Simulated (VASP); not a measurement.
Input of a VASP 6.6.1 run:

Contents of INCAR:

```
SYSTEM = InAs
ALGO = Normal
EDIFF = 1E-6
ENCUT = 500
GGA = PE
GGA_COMPAT = .False.
ISIF = 2
ISMEAR = 0
LASPH = .True.
LCHARG = .True.
LELF = .True.
LREAL = .False.
LVHAR = .True.
LWAVE = .False.
NBANDS = 16
NELM = 120
PREC = Accurate
SIGMA = 0.1
```

KPOINTS

```
k-points
0
Gamma
  10 10 10
  0 0 0
```

File POSCAR:

```
InAs
1.0
    0.0256274230      3.0879548048      3.0623273818
    3.0879548048      0.0256274230      3.0623273818
    3.1135822278      3.1135822278      0.0000000000
In As
1 1
Direct
    0.0013659404      0.0013659404     -0.0013659404
    0.2486340596      0.2486340596      0.2513659404
```

Potentials or basis: VASP PAW PBE potentials, release 64 (In_d, As).

The run is started by

```console
$ cat potpaw_PBE.64/In_d/POTCAR potpaw_PBE.64/As/POTCAR > POTCAR
$ mpirun -np 1 vasp_std > vasp.out
```

Problem. Estimate the pressure.

Solution. 0.7 GPa.

Problem. Predict the band gap on the k mesh.

Solution. 0.01 eV.

Stress tensor (GPa, compression positive):
```
 0.64 -0.56  0.00
-0.56  0.64  0.00
 0.00  0.00  0.90
```

Caveat: the cell differs from its parent crystal (strained cell); the smearing spreads over this small gap; semilocal functionals underestimate gaps, and a narrow one can read as zero; spin-orbit coupling is left out, which moves the levels of the heavy elements.

Time and hardware: the PBE single point behind this (2 atoms in its input) took 2.4 min of wall time on one MPI rank of Intel Xeon 8259CL. The host was shared with other jobs, which can slow a run.
